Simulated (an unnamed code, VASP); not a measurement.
**TaAl2: VASP beside the unnamed code**

File INCAR:

```
SYSTEM = TaAl2
PREC = Accurate
ENCUT = 600
EDIFF = 1E-6
ISMEAR = 0
SIGMA = 0.2
LREAL = .False.
LASPH = .True.
NELM = 80
ALGO = Fast
ISIF = 3
LWAVE = .False.
LCHARG = .False.
GGA = PE
IBRION = 2
NSW = 80
EDIFFG = -0.025
```

File KPOINTS:

```
Automatic mesh
0
Gamma
  8 8 2
  0 0 0
```

File POSCAR:

```
TaAl2
1.0
    2.8420180455      0.0175972808     -0.0073556869
    0.0175972808      2.7463833790      0.0099741067
   -0.0351151054      0.0476151055     13.5954090231
Ta Al
2 4
Direct
   -0.0066838337     -0.0057870338      0.0013269721
   -0.0070786376      0.0000188107      0.5021812495
    0.5035268081      0.5270505728      0.3475572800
    0.4968300866      0.5105180849      0.8482556664
    0.4980363701      0.4924537447      0.1509913845
    0.5153692064      0.4757458207      0.6496874475
```

Input for the unnamed code:

```yaml
crystal:
  lattice:
    - [2.8420180455, 0.0175972808, -0.0073556869]
    - [0.0175972808, 2.746383379, 0.0099741067]
    - [-0.0351151054, 0.0476151055, 13.5954090231]
  atoms:
    - { symbol: Ta, position: [-0.0066838337, -0.0057870338, 0.0013269721] }
    - { symbol: Ta, position: [-0.0070786376, 1.88107e-05, 0.5021812495] }
    - { symbol: Al, position: [0.5035268081, 0.5270505728, 0.34755728] }
    - { symbol: Al, position: [0.4968300866, 0.5105180849, 0.8482556664] }
    - { symbol: Al, position: [0.4980363701, 0.4924537447, 0.1509913845] }
    - { symbol: Al, position: [0.5153692064, 0.4757458207, 0.6496874475] }
basis:
  ecutwfc: 420
kpoints:
  mp_grid: { grid: [8, 8, 2] }
hamiltonian:
  xc: pbe
scf:
  occupations: { method: gaussian, width: 0.2 }
  lower_state_search: "off"
output:
  forces: true
  stress: true
  eigenvalues: true
relax:
  adjacent_minimum: "off"
  f_tol: 0.025
  max_steps: 60
  cell: { stress_tol: 0.25 }
```

Change from the starting cell: cell x2, atoms moved at random (sigma 0.05 Å) and cell strained at random (1.5 %), then relaxed without symmetry.

Alike in both runs: task relaxation of cell and atoms; functional PBE; k mesh 8 × 8 × 2; occupations gaussian, width 0.2 eV; no spin polarisation.

|  | VASP | unnamed code |
| --- | --- | --- |
| version | VASP 6.6.1 | unnamed code |
| potentials or method | VASP PAW PBE potentials, release 64 (Ta_pv, Al), cutoff 600 eV | scalar-relativistic, plane waves, PAW |
| valence electrons in the cell | 34 | 38 |

```tsv
	VASP	unnamed code	unnamed code less VASP
gap on the k mesh at the Fermi level, each at its own relaxed structure (eV)	none	none	-
relaxed volume (Å³/atom)	17.93	17.94	+0.011
relaxed cell length with the largest relative difference (Å)	13.538	13.541	+0.0029
```

A gap of «none» marks a metal or a gap that the smearing closes. VASP's potentials hold 34 valence electrons a cell and the unnamed code's 38, so a difference there can come from the potentials and not from the codes.

Neither program's run includes spin-orbit coupling.

Cost of the runs:

|  | VASP | unnamed code |
| --- | --- | --- |
| wall time | not given | 146 s |
| run on | 1 core | 1 thread |
| processor | Intel Xeon Platinum 8259CL (Skylake/Cascade Lake) | Intel Xeon Platinum 8375C (Ice Lake) |
| launch command | `mpirun -np 1 vasp_std > vasp.out` | `dft run input.yaml --threads 1 --pin off --max-ram 2560MiB --backend cpu --events-out ev --progress --plain --runs-dir out` |

Each time is that of a single run on a host shared with other jobs, which can slow it. The unnamed code's time covers its whole relaxation, of 8 steps. The unnamed code was a development build.
